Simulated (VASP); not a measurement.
A run of VASP 6.6.1 is set up as follows.

Contents of INCAR:

```
SYSTEM = W4S
PREC = Accurate ; ENCUT = 520
EDIFF = 1E-6 ; ISMEAR = 0
SIGMA = 0.1 ; LREAL = .FALSE.
LASPH = .TRUE. ; NELM = 80
ALGO = Fast ; ISIF = 2
LWAVE = .FALSE. ; LCHARG = .FALSE.
LDIPOL = .TRUE. ; IDIPOL = 3
DIPOL = 0.5 0.5 0.355 ; GGA = PE
IBRION = 2 ; NSW = 36
EDIFFG = -0.025
```

KPOINTS

```
regular mesh
0
G
  8 8 1
  0 0 0
```

POSCAR

```
W4S
1.0
    3.1836991688      0.0000000000      0.0000000000
    0.0000000000      3.1836991688      0.0000000000
    0.0000000000      0.0000000000     20.1425775749
W S
4 1
Selective dynamics
Direct
    0.5000000000      0.5000000000      0.1985843165  F F F
    0.0000000000      0.0000000000      0.2776134069  F F F
    0.5000000000      0.5000000000      0.3599451800  F F F
    0.0000000000      0.0000000000      0.4290700901  F F F
    0.0000000000      0.5000000000      0.5114954289  F F T
```

Potentials or basis: VASP PAW PBE potentials, release 64 (W_sv, S).

The run is started by

```console
$ cat potpaw_PBE.64/W_sv/POTCAR potpaw_PBE.64/S/POTCAR > POTCAR
$ mpirun -np 1 vasp_std > vasp.out
```

Question: What does it give for the energy gained by relaxing?

Answer: 21.8 meV/atom.

Question: What does it give for the band gap on the k mesh?

Answer: Zero (bands 31 and 32 overlap by 1.32 eV).

Step by step:
```
step  energy change (eV)  largest force on free atoms (eV/Å)  pressure (GPa)
   1              0.0000                              1.7882           -0.23
   2             -0.0981                              0.5264           -1.41
   3             -0.1089                              0.0022           -1.92
```

Caveat: spin-orbit coupling is left out, which moves the levels of the heavy elements.

Timing: the PBE relaxation behind this (5 atoms in its input) took 18 min on one MPI rank of virtual AMD Turin. The host was shared, so the time is rough.
